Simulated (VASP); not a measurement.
Here is a VASP 6.6.1 calculation.

Contents of INCAR:

```
PREC     = Accurate       # precision mode
ENCUT    = 400            # plane-wave cutoff, eV
EDIFF    = 1E-6           # SCF threshold, eV
ISMEAR   = -1             # smearing method
SIGMA    = 0.01           # smearing width, eV
LREAL    = Auto         
LASPH    = True           # aspherical terms in the spheres
NELM     = 120            # most SCF steps
ALGO     = Normal         # electronic algorithm
ISIF     = 2              # what is computed and relaxed
LWAVE    = False          # write WAVECAR
LCHARG   = True           # write CHGCAR
GGA      = PE             # functional
LELF     = True           # ELF
LVHAR    = True         
NBANDS   = 263            # bands
NELECT   = 460.0        
GGA_COMPAT= False
```

The input KPOINTS:

```
regular mesh
0
Gamma
  1 1 1
```

File POSCAR:

```
Mo18S35
1.0
    9.3669868000      0.0000000800      0.0000000000
   -4.6834934700      8.1120484800      0.0000000000
    0.0000000000      0.0000000000     12.0827026900
Mo S
18 35
Direct
    0.2240121243      0.1153253687      0.2507648394
    0.1109992748      0.2224057210      0.7490942409
    0.2276847740      0.4475251832      0.2474331345
    0.1109997058      0.5559456409      0.7490992895
    0.2240018402      0.7760624209      0.2507701363
    0.1109492824      0.8891511200      0.7484110329
    0.5553749601      0.1113679187      0.2531885521
    0.4441506144      0.2224012799      0.7490924201
    0.5525372124      0.4475299876      0.2474477836
    0.4442847172      0.5558154609      0.7489852421
    0.5525305794      0.7723648313      0.2474585427
    0.4441481224      0.8890947807      0.7490934961
    0.8886977950      0.1113776540      0.2531775447
    0.7776128155      0.2224826371      0.7492116815
    0.8886888881      0.4446937093      0.2531811862
    0.7776959323      0.5559500722      0.7491040897
    0.8847499174      0.7760648799      0.2507685638
    0.7776956893      0.8890998316      0.7490953169
    0.2222903808      0.1118374705      0.6202064383
    0.1177567367      0.2286371926      0.3794386171
    0.2218264280      0.1109070026      0.8777013945
    0.1099440351      0.2241278508      0.1216779091
    0.2219786514      0.4446665958      0.6202352398
    0.1177430895      0.5564877973      0.3794371274
    0.2221021707      0.4447231783      0.8776860006
    0.1099364757      0.5531952875      0.1216829577
    0.2222856638      0.7777997133      0.6202083418
    0.1109221474      0.8891564207      0.3780717872
    0.2218248135      0.7782741927      0.8777042912
    0.1109222892      0.8891513665      0.1233743839
    0.5554495659      0.1113971345      0.6205499872
    0.4435706914      0.2286228897      0.3794470590
    0.5552256333      0.1112870513      0.8779449658
    0.4468887598      0.2241267380      0.1216926409
    0.5554422602      0.4446685648      0.6202378054
    0.5553677368      0.4447178742      0.8776869937
    0.4442624080      0.5558131187      0.1186242877
    0.5554341955      0.7781191115      0.6202349087
    0.4435625475      0.8823038943      0.3794511143
    0.5553734052      0.7779973173      0.8776844281
    0.4468811686      0.8901114166      0.1216993447
    0.8886951191      0.1114030483      0.6205514770
    0.7775957628      0.2224822672      0.3820430841
    0.8888072857      0.1112949375      0.8779472004
    0.7775740027      0.2224769665      0.1248315910
    0.8886962599      0.4446531524      0.6205561945
    0.7714414144      0.5564975295      0.3794451554
    0.8888065893      0.4448618543      0.8779513386
    0.7759303263      0.5531907198      0.1216880890
    0.8882599393      0.7778025420      0.6202103281
    0.7714548202      0.8823343396      0.3794468107
    0.8892004860      0.7782831851      0.8777064430
    0.7759238660      0.8901123996      0.1216939651
```

Potentials or basis: VASP PAW PBE potentials, release 64 (Mo_sv, S).

Command:

```sh
$ cat potpaw_PBE.64/Mo_sv/POTCAR potpaw_PBE.64/S/POTCAR > POTCAR
$ mpirun -np 1 vasp_gam > vasp.out
```

(1) What does it give for the largest force?

Answers

(1) 0.016 eV/Å.

Caveat: the k points lie up to 0.77 Å⁻¹ apart; the cell carries a net charge on a neutralising background, which shifts energy and pressure.

Timing: the PBE single point behind this (53 atoms in its input) took 8.3 min (wall time) on one MPI rank of AMD EPYC 7R43 (Zen 3). The host was shared with other jobs, which can slow a run.
